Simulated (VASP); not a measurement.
Wanted: the native input for a VASP 6.6.1 run.

- Task: single point
- Functional: PBEsol
- Potentials or basis: VASP PAW PBE potentials, release 64 (Al, Cu)
- Cutoff: 520 eV
- k mesh: 10 × 10 × 4
- Occupations: gaussian, width 0.1 eV
- Spin: no spin polarisation
- Dipole correction: no
- Further INCAR settings: ALGO = Fast; EDIFF = 1e-06; NBANDS = 18

The structure of Al3Cu lies in POSCAR:

```
Al3Cu
1.0
    2.7556511709      0.0068593713      0.0121407218
    0.0068593713      2.8282971855      0.0047033599
    0.0328311123      0.0127188925      7.5882174053
Al Cu
3 1
Direct
   -0.0228853893     -0.0222252180      0.4968470408
    0.4830251217      0.4898903899      0.2382610015
    0.4760903076      0.5384974517      0.7670720734
    0.0095014776      0.0128975920      0.0065834851
```

This cell differs from its parent crystal: atoms moved at random and the cell strained at random.

These files were run (other wordings do the same):

INCAR

```
PREC = Accurate ; ENCUT = 520
EDIFF = 1E-6 ; ISMEAR = 0
SIGMA = 0.1 ; LREAL = F
LASPH = T ; NELM = 60
ALGO = Fast ; ISIF = 2
LWAVE = F ; LCHARG = F
GGA = PS ; NBANDS = 18
```

KPOINTS

```
Automatic mesh
0
Gamma
  10 10 4
```

Potentials or basis: VASP PAW PBE potentials, release 64 (Al, Cu).

Run with:

```sh
$ cat potpaw_PBE.64/Al/POTCAR potpaw_PBE.64/Cu/POTCAR > POTCAR
$ mpirun -np 1 vasp_std > vasp.out
```

Results of the run:

```yaml
Pressure: -0.9 GPa
Largest_force: 0.793 eV/Å
Band_gap_on_the_k_mesh: zero (bands 10 and 11 overlap by 5.97 eV)
```

Caveat: the cell differs from its parent crystal (atoms moved at random and the cell strained at random); the PAW data sets were made with another functional, which shifts forces and pressure a little.

Wall time 5.1 min on 1 thread of Intel Xeon 8259CL, on a shared host, peak memory 0.32 GiB.
